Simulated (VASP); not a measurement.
Wanted: the native input for a VASP 6.6.1 run.

- Task: single point
- Functional: PBE
- Potentials or basis: VASP PAW PBE potentials, release 64 (Sc_sv, In_d, Sb_d_GW, P)
- Cutoff: 500 eV
- k mesh: 6 × 6 × 4
- Occupations: gaussian, width 0.1 eV
- Spin: no spin polarisation
- Dipole correction: no
- Further INCAR settings: ALGO = Normal; EDIFF = 1e-06; NBANDS = 36

The structure of ScInSbP3 lies in POSCAR:

```
ScInSbP3
1.0
    5.3774526600      0.0000000000      0.0000000000
   -2.6887263300      4.6570106100      0.0000000000
    0.0000000000      0.0000000000      6.4187000300
Sc In Sb P
1 1 1 3
Direct
    0.6666666700      0.3333333300      0.0000000000
    0.3333333300      0.6666666700      0.5000000000
    0.0000000000      0.0000000000      0.5000000000
    0.1418073500      0.8581926500      0.0000000000
    0.1418073500      0.2836147000      0.0000000000
    0.7163853000      0.8581926500      0.0000000000
```

The cell was generated, and may not be a known phase.

The input as run:

INCAR

```
SYSTEM = ScInSbP3
ALGO     = Normal         ! electronic algorithm
EDIFF    = 1E-6           ! SCF threshold, eV
ENCUT    = 500            ! plane-wave cutoff, eV
GGA      = PE             ! functional
GGA_COMPAT= .False.      
ISIF     = 2              ! what is computed and relaxed
ISMEAR   = 0              ! smearing method
LASPH    = .True.         ! aspherical terms in the spheres
LCHARG   = .False.        ! write CHGCAR
LREAL    = .False.        ! projectors in reciprocal space
LWAVE    = .False.        ! write WAVECAR
NBANDS   = 36             ! bands
NELM     = 120            ! most SCF steps
PREC     = Accurate       ! precision mode
SIGMA    = 0.1            ! smearing width, eV
```

KPOINTS

```
k-points
0
Gamma
  6 6 4
  0 0 0
```

Potentials or basis: VASP PAW PBE potentials, release 64 (Sc_sv, In_d, Sb_d_GW, P).

The run is started by

```bash
$ cat potpaw_PBE.64/Sc_sv/POTCAR potpaw_PBE.64/In_d/POTCAR potpaw_PBE.64/Sb_d_GW/POTCAR potpaw_PBE.64/P/POTCAR > POTCAR
$ mpirun -np 1 vasp_std > vasp.out
```

It gave:

* Pressure: -2.9 GPa
* Largest force: 0.502 eV/Å
* Band gap on the k mesh: zero (bands 27 and 28 overlap by 0.92 eV)

Caveat: spin-orbit coupling is left out, which moves the levels of the heavy elements; this functional lacks dispersion, which binds layers or chains, so the pressure and a relaxed spacing across them are unreliable.

Run time: 75 s on 1 thread of Intel(R) Xeon(R) 6975P-C (Granite Rapids), with other jobs on the host, peak memory 0.36 GiB.
